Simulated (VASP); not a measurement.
# Nb2SnB2O (I4/mmm) in VASP: single point with PBE

Aim: the single point of Nb2SnB2O with PBE.

Program: VASP 6.6.1. These are calculated values, not measurements. Logs are shortened: lines on timing, memory, paths and dates and some standing lists are left out, and cuts for length are marked.

### Step 1. The cell of the first run

The structure is tetragonal, space group I4/mmm (No. 139). Conventional cell: a = 4.243 Å, b = 4.243 Å, c = 11.252 Å, α = 90.00°, β = 90.00°, γ = 90.00°. Within 3.0 Å of Nb (site symmetry -4m2) lie 4 B at 2.23 Å and 4 Nb at 3.00 Å. Within 2.8 Å of Sn (site symmetry 4/mmm) lie 2 B at 2.13 Å. B (site symmetry 4mm) has 1 Sn at 2.13 Å and 4 Nb at 2.23 Å within 2.8 Å. O (site symmetry 4/mmm) has 4 Sn at 3.00 Å and 10 B at 3.49 to 3.68 Å and 8 Nb at 3.52 Å within 3.9 Å.

The cell was generated, and may not be a known phase.

### Step 2. Single point, PBE

INCAR

```
PREC = Accurate
ENCUT = 600
EDIFF = 1E-6
ISMEAR = 0
SIGMA = 0.15
LREAL = F
LASPH = T
NELM = 120
ALGO = Normal
ISIF = 2
LWAVE = F
LCHARG = F
GGA = PE
NBANDS = 35
GGA_COMPAT = F
```

KPOINTS

```
regular mesh
0
Gamma
  4 4 4
```

POSCAR

```
Nb2SnB2O
1.0
   -2.1213063019      2.1213063019      5.6262081525
    2.1213063019     -2.1213063019      5.6262081525
    2.1213063019      2.1213063019     -5.6262081525
Nb Sn B O
2 1 2 1
Direct
    0.2500000000      0.7500000000      0.5000000000
    0.7500000000      0.2500000000      0.5000000000
    0.5000000000      0.5000000000      0.0000000000
    0.3102829422      0.3102829422      0.0000000000
    0.6897170578      0.6897170578      0.0000000000
    0.0000000000      0.0000000000      0.0000000000
```

Potentials or basis: VASP PAW PBE potentials, release 64 (Nb_sv, Sn_d, B, O).

Launch:

```bash
$ cat potpaw_PBE.64/Nb_sv/POTCAR potpaw_PBE.64/Sn_d/POTCAR potpaw_PBE.64/B/POTCAR potpaw_PBE.64/O/POTCAR > POTCAR
$ mpirun -np 1 vasp_std > vasp.out
```

OUTCAR:

```text
PREC = Accurate
   ENCUT = 600
   EDIFF = 1E-6
   ISMEAR = 0
   LREAL = F
   LASPH = T
   NELM = 120
   ISIF = 2
   GGA = PE

 ion  position               nearest neighbor table
   1  0.250  0.750  0.500-   4 2.23   5 2.23   4 2.23   5 2.23   2 3.00   2 3.00   2 3.00   2 3.00

   2  0.750  0.250  0.500-   4 2.23   5 2.23   4 2.23   5 2.23   1 3.00   1 3.00   1 3.00   1 3.00

   3  0.500  0.500  0.000-   4 2.13   5 2.13
   4  0.310  0.310  0.000-   3 2.13   2 2.23   1 2.23   1 2.23   2 2.23
   5  0.690  0.690  0.000-   3 2.13   2 2.23   1 2.23   1 2.23   2 2.23
   6  0.000  0.000  0.000-

  LATTYP: Found a body centered tetragonal cell.
 ALAT       =     4.2426126038
 C/A-ratio  =     2.6522375140

  Lattice vectors:

 A1 = (  -2.1213063019,   2.1213063019,   5.6262081525)
 A2 = (   2.1213063019,  -2.1213063019,   5.6262081525)
 A3 = (   2.1213063019,   2.1213063019,  -5.6262081525)

Analysis of symmetry for initial positions (statically):
=====================================================================
 Subroutine PRICEL returns:
 Original cell was already a primitive cell.

 Routine SETGRP: Setting up the symmetry group for a
 body centered tetragonal supercell.

 Subroutine GETGRP returns: Found 16 space group operations
 (whereof 16 operations were pure point group operations)
 out of a pool of 16 trial point group operations.

The static configuration has the point symmetry D_4h.

Analysis of symmetry for dynamics (positions and initial velocities):
=====================================================================
 Subroutine PRICEL returns:
 Original cell was already a primitive cell.

 Routine SETGRP: Setting up the symmetry group for a
 body centered tetragonal supercell.

 Subroutine GETGRP returns: Found 16 space group operations
 (whereof 16 operations were pure point group operations)
 out of a pool of 16 trial point group operations.

The dynamic configuration has the point symmetry D_4h.

 Subroutine INISYM returns: Found 16 space group operations
 (whereof 16 operations are pure point group operations),
 and found     1 'primitive' translations

----------------------------------------------------------------------------------------

                                     Primitive cell

  volume of cell :     101.2704

  direct lattice vectors                    reciprocal lattice vectors
    -2.121306302  2.121306302  5.626208153     0.000000000  0.235703821  0.088869801
     2.121306302 -2.121306302  5.626208153     0.235703821  0.000000000  0.088869801
     2.121306302  2.121306302 -5.626208153     0.235703821  0.235703821  0.000000000

  length of vectors
     6.376056699  6.376056699  6.376056699     0.251901037  0.251901037  0.333335540

  position of ions in fractional coordinates (direct lattice)
     0.250000000  0.750000000  0.500000000
     0.750000000  0.250000000  0.500000000
     0.500000000  0.500000000  0.000000000
     0.310282942  0.310282942  0.000000000
     0.689717058  0.689717058  0.000000000
     0.000000000  0.000000000  0.000000000

  ion indices of the primitive-cell ions
   primitive index   ion index
                 1           1
                 2           2
                 3           3
                 4           4
                 5           5
                 6           6

----------------------------------------------------------------------------------------

 KPOINTS: regular mesh

Automatic generation of k-mesh.
 Grid dimensions read from file:
 generate k-points for:    4    4    4

 Generating k-lattice:

  Cartesian coordinates                     Fractional coordinates (reciprocal lattice)
     0.000000000  0.058925955  0.022217450     0.250000000 -0.000000000  0.000000000
     0.058925955  0.000000000  0.022217450    -0.000000000  0.250000000  0.000000000
     0.058925955  0.058925955  0.000000000     0.000000000  0.000000000  0.250000000

  Length of vectors
     0.062975259  0.062975259  0.083333885

  Shift w.r.t. Gamma in fractional coordinates (k-lattice)
     0.000000000  0.000000000  0.000000000

 Subroutine IBZKPT returns following result:
 ===========================================

 Found     13 irreducible k-points:

 Following reciprocal coordinates:
            Coordinates               Weight
  0.000000  0.000000  0.000000      1.000000
  0.250000  0.000000 -0.000000      8.000000
  0.500000  0.000000 -0.000000      4.000000
  0.250000  0.250000 -0.000000      8.000000
  0.500000  0.250000 -0.000000     16.000000
 -0.250000  0.250000  0.000000      4.000000
  0.500000  0.500000 -0.000000      2.000000
  0.250000  0.250000  0.250000      2.000000
 -0.250000  0.250000  0.250000      4.000000
  0.500000  0.500000  0.250000      4.000000
 -0.250000  0.500000  0.250000      8.000000
 -0.250000 -0.250000  0.250000      2.000000
  0.500000  0.500000  0.500000      1.000000
   k-points           NKPTS =     13   k-points in BZ     NKDIM =     13   number of bands    NBANDS=     35
   number of dos      NEDOS =    301   number of ions     NIONS =      6
   total plane-waves  NPLWV = 157464
   dimension x,y,z NGX =    54 NGY =   54 NGZ =   54
   dimension x,y,z NGXF=   108 NGYF=  108 NGZF=  108
   ions per type =               2   1   2   1
   NGX,Y,Z   is equivalent  to a cutoff of  14.08, 14.08, 14.08 a.u.
   NGXF,Y,Z  is equivalent  to a cutoff of  28.16, 28.16, 28.16 a.u.
 SYSTEM =  unknown system
   PREC   = accura    normal or accurate (medium, high low for compatibility)
   ISTART =      0    job   : 0-new  1-cont  2-samecut
   ICHARG =      2    charge: 1-file 2-atom 10-const
   ISPIN  =      1    spin polarized calculation?
   LNONCOLLINEAR =      F non collinear calculations
   LSORBIT =      F    spin-orbit coupling
   LASPH  =      T    aspherical Exc in radial PAW
   ENCUT  =  600.0 eV  44.10 Ry    6.64 a.u.  12.73 12.73 12.73*2*pi/ulx,y,z
   NELM   =    120;   NELMIN=  2; NELMDL= -5     # of ELM steps
   EDIFF  = 0.1E-05   stopping-criterion for ELM
   LREAL  =      F    real-space projection
   EDIFFG = 0.1E-04   stopping-criterion for IOM
   NSW    =      0    number of steps for IOM
   IBRION =     -1    ionic relax: 0-MD 1-quasi-New 2-CG
   NFREE  =      0    steps in history (QN), initial steepest desc. (CG)
   ISIF   =      2    stress and relaxation
   ISYM   =      2    0-nonsym 1-usesym 2-fastsym
   POTIM  = 0.5000    time-step for ionic-motion
   TEBEG  =    0.0;   TEEND  =   0.0 temperature during run
   PSTRESS=    0.0 pullay stress
   NELECT =      52.0000    total number of electrons
   NUPDOWN=      -1.0000    fix difference up-down
   EMIN   =  10.00;   EMAX   =-10.00  energy-range for DOS
   EFERMI =   0.00;   METHOD = LEGACY
   ISMEAR =     0;   SIGMA  =   0.15  broadening in eV -4-tet -1-fermi 0-gaus
   EFERMI_NEDOS =   21; number of points for ismear=-14 and -15
   IALGO  =     38    algorithm
   IMIX   =      4    mixing-type and parameters
     AMIX     =   0.40;   BMIX     =  1.00
     AMIX_MAG =   1.60;   BMIX_MAG =  1.00
  volume/ion in A,a.u.               =      16.88       113.90
  Fermi-wavevector in a.u.,A,eV,Ry     =   1.310937  2.477311 23.382365  1.718555
  Thomas-Fermi vector in A             =   2.441433
   LORBIT       =      0    0 simple, 1 ext, 2 COOP (PROOUT), +10 PAW based schemes
   GGA     = PE    functional components
   LHFCALC =     F    Hartree Fock is set to
   AEXX    =    0.0000 exact exchange contribution
   IVDW    =     0    specifies the selected vdW correction
   LEPSILON=     F    determine dielectric tensor
   LRPA    =     F    only Hartree local field effects (RPA)
 non-spin polarized calculation
 Gauss-broadening in eV      SIGMA  =   0.15
  energy-cutoff  :      600.00
  volume of cell :      101.27
 maximum number of plane-waves:      3406
 NGX is ok and might be reduce to    54

 number of electron      51.9999998 magnetization

 Free energy of the ion-electron system (eV)
  ---------------------------------------------------
  ext. energy  EPLUGINS =         0.00000000
  ---------------------------------------------------
  free energy    TOTEN  =       -40.04660766 eV

  energy without entropy =      -40.02508003  energy(sigma->0) =      -40.03584384

 E-fermi :   6.5402     XC(G=0): -10.5696

 val. band max:        6.4453452671   @ k =  -0.2500   0.2500   0.0000
 cond. band min:       6.6091809250   @ k =   0.5000   0.0000  -0.0000
 fundamental gap:      0.1638356579
 Fermi energy:         6.5402378965

 k-point     1 :       0.0000    0.0000    0.0000
  band No.  band energies     occupation
      1     -48.5868      2.00000
      2     -48.4630      2.00000
      3     -24.9373      2.00000
      4     -24.7991      2.00000
      5     -24.7696      2.00000
      6     -24.7696      2.00000
[... 27 lines left out ...]
     34      10.3364      0.00000
     35      11.4579      0.00000

 k-point     2 :       0.2500    0.0000   -0.0000
  band No.  band energies     occupation
      1     -48.5687      2.00000
      2     -48.4812      2.00000
      3     -24.9173      2.00000
      4     -24.8195      2.00000
      5     -24.6987      2.00000
      6     -24.6911      2.00000
[... 27 lines left out ...]
     34      10.9531      0.00000
     35      12.0306      0.00000

 k-point     3 :       0.5000    0.0000   -0.0000
  band No.  band energies     occupation
      1     -48.5249      2.00000
      2     -48.5249      2.00000
      3     -24.8687      2.00000
      4     -24.8684      2.00000
      5     -24.5138      2.00000
      6     -24.5136      2.00000
[... 27 lines left out ...]
     34      11.9633      0.00000
     35      12.4537      0.00000

 k-point     4 :       0.2500    0.2500   -0.0000
  band No.  band energies     occupation
      1     -48.5557      2.00000
      2     -48.4939      2.00000
      3     -24.9031      2.00000
      4     -24.8336      2.00000
      5     -24.8187      2.00000
      6     -24.5493      2.00000
[... 27 lines left out ...]
     34      10.7288      0.00000
     35      11.1711      0.00000

 k-point     5 :       0.5000    0.2500   -0.0000
  band No.  band energies     occupation
      1     -48.5247      2.00000
      2     -48.5247      2.00000
      3     -24.8683      2.00000
      4     -24.8681      2.00000
      5     -24.7621      2.00000
      6     -24.7619      2.00000
[... 27 lines left out ...]
     34      11.1566      0.00000
     35      11.2850      0.00000

 k-point     6 :      -0.2500    0.2500    0.0000
  band No.  band energies     occupation
      1     -48.5557      2.00000
      2     -48.4939      2.00000
      3     -24.9029      2.00000
      4     -24.8337      2.00000
      5     -24.8186      2.00000
      6     -24.5493      2.00000
[... 27 lines left out ...]
     34      10.7216      0.00000
     35      11.5646      0.00000

 k-point     7 :       0.5000    0.5000   -0.0000
  band No.  band energies     occupation
      1     -48.5245      2.00000
      2     -48.5245      2.00000
      3     -24.8678      2.00000
      4     -24.8678      2.00000
      5     -24.8677      2.00000
      6     -24.8674      2.00000
[... 27 lines left out ...]
     34      10.3802      0.00000
     35      11.1776      0.00000

 k-point     8 :       0.2500    0.2500    0.2500
  band No.  band energies     occupation
      1     -48.5245      2.00000
      2     -48.5245      2.00000
      3     -24.8678      2.00000
      4     -24.8678      2.00000
      5     -24.8677      2.00000
      6     -24.8674      2.00000
[... 27 lines left out ...]
     34      11.0602      0.00000
     35      11.0602      0.00000

 k-point     9 :      -0.2500    0.2500    0.2500
  band No.  band energies     occupation
      1     -48.5249      2.00000
      2     -48.5249      2.00000
      3     -24.8687      2.00000
      4     -24.8684      2.00000
      5     -24.5138      2.00000
      6     -24.5136      2.00000
[... 27 lines left out ...]
     34      12.0956      0.00000
     35      12.4533      0.00000

 k-point    10 :       0.5000    0.5000    0.2500
  band No.  band energies     occupation
      1     -48.5557      2.00000
      2     -48.4939      2.00000
      3     -24.9034      2.00000
      4     -24.8335      2.00000
      5     -24.8188      2.00000
      6     -24.5492      2.00000
[... 27 lines left out ...]
     34      10.7455      0.00000
     35      10.9375      0.00000

 k-point    11 :      -0.2500    0.5000    0.2500
  band No.  band energies     occupation
      1     -48.5687      2.00000
      2     -48.4812      2.00000
      3     -24.9178      2.00000
      4     -24.8193      2.00000
      5     -24.6987      2.00000
      6     -24.6910      2.00000
[... 27 lines left out ...]
     34      10.6502      0.00000
     35      12.3266      0.00000

 k-point    12 :      -0.2500   -0.2500    0.2500
  band No.  band energies     occupation
      1     -48.5868      2.00000
      2     -48.4630      2.00000
      3     -24.9377      2.00000
      4     -24.7990      2.00000
      5     -24.7696      2.00000
      6     -24.7696      2.00000
[... 27 lines left out ...]
     34      10.7196      0.00000
     35      11.4704      0.00000

 k-point    13 :       0.5000    0.5000    0.5000
  band No.  band energies     occupation
      1     -48.5868      2.00000
      2     -48.4630      2.00000
      3     -24.9382      2.00000
      4     -24.7988      2.00000
      5     -24.7695      2.00000
      6     -24.7695      2.00000
[... 27 lines left out ...]
     34      11.1468      0.00000
     35      11.4709      0.00000

------------------------ aborting loop because EDIFF is reached ----------------------------------------

  FORCE on cell =-STRESS in cart. coord.  units (eV):
  Direction    XX          YY          ZZ          XY          YZ          ZX
  --------------------------------------------------------------------------------------
  -------------------------------------------------------------------------------------
  Total       -0.0694795     -0.0694795      0.0238342      0.0000000      0.0000000      0.0000000
  in kB       -1.0992199     -1.0992199      0.3770751      0.0000000      0.0000000      0.0000000
  external PRESSURE =      -0.6071216 kB  Pullay stress =       0.0000000 kB

 VOLUME and BASIS-vectors are now :
 -----------------------------------------------------------------------------
  energy-cutoff  :      600.00
  volume of cell :      101.27
      direct lattice vectors                 reciprocal lattice vectors
    -2.121306302  2.121306302  5.626208153     0.000000000  0.235703821  0.088869801
     2.121306302 -2.121306302  5.626208153     0.235703821  0.000000000  0.088869801
     2.121306302  2.121306302 -5.626208153     0.235703821  0.235703821  0.000000000

 POSITION                                       TOTAL-FORCE (eV/Angst)
 -----------------------------------------------------------------------------------
      2.12131      0.00000      2.81310         0.000000      0.000000     -0.000000
      0.00000      2.12131      2.81310         0.000000      0.000000     -0.000000
      0.00000      0.00000      5.62621         0.000000      0.000000     -0.000000
      0.00000      0.00000      3.49143        -0.000000     -0.000000     -0.002957
      0.00000      0.00000      7.76098         0.000000      0.000000      0.002957
      0.00000      0.00000      0.00000         0.000000      0.000000      0.000000
 -----------------------------------------------------------------------------------
    total drift:                                0.000000      0.000000      0.000000

  FREE ENERGIE OF THE ION-ELECTRON SYSTEM (eV)
  ---------------------------------------------------
  free  energy   TOTEN  =       -40.0466076572 eV

  energy  without entropy=      -40.0250800260  energy(sigma->0) =      -40.03584384
```

Run time: 5 min. Hardware: 1 thread of Intel Xeon 8481C, shared host; peak memory 0.43 GiB.

What came out:

- Free energy: -40.0466 eV
- Pressure: -0.1 GPa
- Band gap on the k mesh: zero (bands 26 and 27 overlap by 0.05 eV)

Forces on the atoms (eV/Å):
```
Nb   0.000  0.000  0.000
Nb   0.000  0.000  0.000
Sn   0.000  0.000  0.000
B    0.000  0.000 -0.003
B    0.000  0.000  0.003
O    0.000  0.000  0.000
```

Levels at points of the mesh, in eV from the Fermi level:
```csv
k point,band 23,band 24,band 25,band 26,band 27,band 28,band 29,band 30
"(0.00, 0.00, 0.00)",-1.23,-0.90,-0.58,-0.58,1.13,1.25,2.76,2.76
"(0.50, 0.00, 0.00)",-1.68,-1.61,-1.19,-0.72,0.07,0.31,0.42,0.94
"(0.50, 0.50, 0.00)",-2.04,-1.82,-1.05,-0.42,0.16,0.46,1.21,1.94
"(0.50, 0.50, 0.50)",-2.20,-1.50,-0.68,-0.68,0.87,2.35,2.64,2.79
```

Caveat: the k points lie up to 0.40 Å⁻¹ apart; spin-orbit coupling is left out, which moves the levels of the heavy elements.

The gap in the log of VASP goes by the Fermi energy; the results here count the filled bands.